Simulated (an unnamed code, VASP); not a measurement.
**SnO: VASP beside the unnamed code**

Contents of POSCAR:

```
SnO
1.0
    3.6788104198      0.0000000000      0.0000000000
    0.0000000000      3.6788104198      0.0000000000
    0.0000000000      0.0000000000      4.8616843151
Sn O
2 2
Direct
    0.0000000000      0.5000000000      0.2438341314
    0.5000000000      0.0000000000      0.7561658686
    0.5000000000      0.5000000000      0.0000000000
    0.0000000000      0.0000000000      0.0000000000
```

File INCAR.step1:

```
SYSTEM = SnO
ALGO = Normal
EDIFF = 1E-4
ENCUT = 520
GGA = PE
GGA_COMPAT = .FALSE.
ISMEAR = -1
LASPH = .TRUE.
LCHARG = .FALSE.
LREAL = .FALSE.
LSORBIT = .TRUE.
LWAVE = .TRUE.
MAGMOM = 0 0 0 0 0 0 0 0 0 0 0 0
NBANDS = 54
NELM = 150
PREC = Accurate
SIGMA = 0.02
```

INCAR.step2

```
SYSTEM = SnO
ALGO = Normal
EDIFF = 1E-6
ENCUT = 520
GGA_COMPAT = .FALSE.
ISIF = 2
ISMEAR = -1
ISTART = 1
LASPH = .TRUE.
LCHARG = .TRUE.
LMIXTAU = .TRUE.
LORBIT = 11
LORBMOM = .TRUE.
LREAL = .FALSE.
LSORBIT = .TRUE.
LVHAR = .TRUE.
LWAVE = .FALSE.
MAGMOM = 0 0 0 0 0 0 0 0 0 0 0 0
METAGGA = R2SCAN
NBANDS = 54
NELM = 150
PREC = Accurate
SIGMA = 0.02
```

The input KPOINTS:

```
k-points
0
G
  6 6 6
  0 0 0
```

Input for the unnamed code:

```yaml
crystal:
  lattice:
    - [3.6788104198, 0.0, 0.0]
    - [0.0, 3.6788104198, 0.0]
    - [0.0, 0.0, 4.8616843151]
  atoms:
    - { symbol: Sn, position: [0.0, 0.5, 0.2438341314] }
    - { symbol: Sn, position: [0.5, 0.0, 0.7561658686] }
    - { symbol: O, position: [0.5, 0.5, 0.0] }
    - { symbol: O, position: [0.0, 0.0, 0.0] }
kpoints:
  mp_grid: { grid: [6, 6, 6] }
  band_path:
    path:
      - [0.0, 0.0, 0.0]
      - [0.0, 0.5, 0.0]
      - [0.5, 0.5, 0.0]
      - [0.0, 0.0, 0.5]
      - [0.0, 0.5, 0.5]
      - [0.5, 0.5, 0.5]
    npoints: 1
hamiltonian:
  xc: r2scan
scf:
  occupations: { method: fermi_dirac, width: 0.02 }
  n_extra_bands: 10
magnetization:
  noncollinear: true
  spin_orbit: true
output:
  forces: true
  stress: true
  eigenvalues: true
```

Change from the starting cell: epitaxial_xy strain -3.0%.

Alike in both runs: task single point; functional r2SCAN; k mesh 6 × 6 × 6; occupations fermi-dirac, width 0.02 eV; non-collinear spin, spin-orbit coupling.

|  | VASP | unnamed code |
| --- | --- | --- |
| version | VASP 6.6.1 | unnamed code |
| potentials or method | VASP PAW PBE potentials, release 64 (Sn_d, O) | plane waves, PAW |
| plane-wave cutoff (eV) | 520 | 500 |
| valence electrons in the cell | 40 | 40 |

```csv
,VASP,unnamed code,unnamed code less VASP
pressure (GPa),6.2,5.5,-0.71
"traceless stress, the component that is largest in VASP (GPa)",-4.37,-4.34,+0.034
rms of the force components (eV/Å),0.057,0.006,-0.0517
```

VASP's potentials were made for PBE, not for r2SCAN. Atom by atom the forces differ by 0.063 eV/Å (rms over components).

Cost of the runs:

- unnamed code: 22 s of wall time on 1 NVIDIA H100 GPU, with 2 threads of an AMD EPYC 7R13 (Zen 3).

Each time is that of a single run on a shared host, so it is rough. A time includes anything else that the run computed. The unnamed code was a development build.
